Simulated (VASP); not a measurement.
# Cr: single point with PBEsol

The system is Cr.

```xyz
2
Lattice="-1.4074 1.4074 1.4074 1.4074 -1.4074 1.4074 2.8148 2.8148 0.0000" Properties=species:S:1:pos:R:3 pbc="T T T"
Cr    0.0000    0.0000    0.0000
Cr    1.4074    1.4074    1.4074
```

- Program: VASP 6.6.1
- Task: single point
- Functional: PBEsol
- Potentials or basis: VASP PAW PBE potentials, release 64 (Cr_pv)
- Cutoff: 520 eV
- k mesh: 18 × 18 × 10
- Occupations: fermi-dirac, width 0.08 eV
- Spin: collinear spin, ferromagnetic start
- Starting moments: [2.0, 2.0] μB
- Dipole correction: no
- Further INCAR settings: ALGO = Normal; EDIFF = 1e-06; NBANDS = 23

- Pressure: -0.7 GPa
- Band gap on the k mesh: zero (filled and empty bands overlap)
- Net moment: 0.00 μB per cell
- Valence electrons inside the program's atomic spheres: Cr 11.13

Levels at points of the mesh, in eV from the Fermi level:
Spin up:
```csv
k point,band 10,band 11,band 12,band 13,band 14,band 15
"(0.00, 0.00, 0.00)",-0.97,-0.97,-0.96,1.16,1.16,1.18
"(0.50, 0.00, 0.00)",-2.53,-1.70,-1.70,0.95,0.95,1.68
"(0.50, 0.50, 0.00)",-2.60,1.18,1.19,1.52,2.58,2.58
"(0.00, 0.00, 0.50)",-1.83,-1.29,-1.29,0.79,0.79,0.82
"(0.50, 0.00, 0.50)",-2.60,1.18,1.18,1.19,1.19,1.52
"(0.50, 0.50, 0.50)",-2.96,-0.53,-0.53,0.39,0.39,2.79
```
Spin down:
```csv
k point,band 8,band 9,band 10,band 11,band 12,band 13,band 14,band 15,band 16,band 17
"(0.00, 0.00, 0.00)",-4.64,-2.60,-0.97,-0.97,-0.96,1.16,1.16,1.18,1.19,1.52
"(0.50, 0.00, 0.00)",-3.47,-2.53,-2.53,-1.70,-1.70,0.95,0.95,1.68,1.68,4.72
"(0.50, 0.50, 0.00)",-4.58,-4.58,-2.60,1.18,1.19,1.52,2.58,2.58,2.58,3.00
"(0.00, 0.00, 0.50)",-5.66,-1.83,-1.83,-1.29,-1.29,0.79,0.79,0.82,0.82,1.27
"(0.50, 0.00, 0.50)",-4.64,-2.60,-2.60,1.18,1.18,1.19,1.19,1.52,1.52,3.00
"(0.50, 0.50, 0.50)",-3.72,-2.96,-2.96,-0.53,-0.53,0.39,0.39,2.79,2.79,7.01
```

It took 5.2 min on 1 thread of Intel Xeon 8259CL, with other jobs on the host, peak memory 0.44 GiB.

Caveat: an empty level that is flat over the whole mesh can mark a ghost state of the potentials, or a narrow d or f band; the moments typed at the start vanished in this run; the PAW data sets were made with another functional, which shifts forces and pressure a little.
